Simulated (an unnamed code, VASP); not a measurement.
Two plane-wave programs on Nb2PdSe5

The input INCAR:

```
PREC = Accurate ; ENCUT = 520
EDIFF = 1E-6 ; ISMEAR = 0
SIGMA = 0.1 ; LREAL = F
LASPH = T ; NELM = 60
ALGO = Normal ; ISIF = 2
LWAVE = F ; LCHARG = F
GGA = PE ; NBANDS = 43
```

Contents of KPOINTS:

```
regular mesh
0
Gamma
  3 3 2
```

POSCAR

```
Nb2PdSe5
1.0
    6.8862179627      0.0000000000      0.0000000000
   -3.4431089813      5.9636396917      0.0000000000
    0.0000000000      0.0000000000      7.0619865284
Nb Pd Se
2 1 5
Direct
    0.3333333333      0.6666666667      0.7566969098
    0.6666666667      0.3333333333      0.7566969098
    0.0000000000      0.0000000000      0.7871464725
    0.3333333333      0.6666666667      0.4328476768
    0.6666666667      0.3333333333      0.4328476768
    0.3376949475      1.0000000000      0.9034948281
    0.0000000000      0.3376949475      0.9034948281
    0.6623050525      0.6623050525      0.9034948281
```

Input for the unnamed code:

```yaml
crystal:
  lattice:
    - [6.8862179627, 0.0, 0.0]
    - [-3.4431089813, 5.9636396917, 0.0]
    - [0.0, 0.0, 7.0619865284]
  atoms:
    - { symbol: Nb, position: [0.3333333333, 0.6666666667, 0.7566969098] }
    - { symbol: Nb, position: [0.6666666667, 0.3333333333, 0.7566969098] }
    - { symbol: Pd, position: [0.0, 0.0, 0.7871464725] }
    - { symbol: Se, position: [0.3333333333, 0.6666666667, 0.4328476768] }
    - { symbol: Se, position: [0.6666666667, 0.3333333333, 0.4328476768] }
    - { symbol: Se, position: [0.3376949475, 1.0, 0.9034948281] }
    - { symbol: Se, position: [0.0, 0.3376949475, 0.9034948281] }
    - { symbol: Se, position: [0.6623050525, 0.6623050525, 0.9034948281] }
basis:
  ecutwfc: 420
kpoints:
  mp_grid: { grid: [3, 3, 2] }
hamiltonian:
  xc: pbe
scf:
  occupations: { method: gaussian, width: 0.1 }
  lower_state_search: "off"
output:
  forces: true
  stress: true
  eigenvalues: true
```

Alike in both runs: task single point; functional PBE; k mesh 3 × 3 × 2; occupations gaussian, width 0.1 eV; no spin polarisation.

|  | VASP | unnamed code |
| --- | --- | --- |
| version | VASP 6.6.1 | unnamed code |
| potentials or method | VASP PAW PBE potentials, release 64 (Nb_sv, Pd, Se) | scalar-relativistic, plane waves, PAW |
| plane-wave cutoff (eV) | 520 | 420 |
| valence electrons in the cell | 66 | 124 |

VASP gave:

```
gap on the k mesh at the Fermi level (eV) : 0.97
least direct gap on the mesh (eV)         : 0.97
pressure (GPa)                            : 0.0
rms of the force components (eV/Å)        : 0.010
```

Question: Estimate the unnamed code's values.

Answer: gap on the k mesh at the Fermi level (eV): 0.97; least direct gap on the mesh (eV): 0.97; pressure (GPa): 0.0; rms of the force components (eV/Å): 0.013.

Atom by atom the forces differ by 0.004 eV/Å (rms over components). VASP's potentials hold 66 valence electrons a cell and the unnamed code's 124, so a difference there can come from the potentials and not from the codes.

The k mesh is coarse, so the values compare programs but aren't converged.

How long it took:

|  | unnamed code | VASP |
| --- | --- | --- |
| wall time | 8.2 s | not given |
| run on | 1 thread | 1 core |
| processor | Intel Xeon Platinum 8375C (Ice Lake) | Intel Xeon 8259CL |
| launch command | `dft run input.yaml --threads 1 --pin off --max-ram 2560MiB --backend cpu --events-out ev --progress --plain --runs-dir out` | `mpirun -np 1 vasp_std > vasp.out` |

Each run was timed once on a shared host, so it is rough. A time includes anything else that the run computed. The unnamed code was a development build.
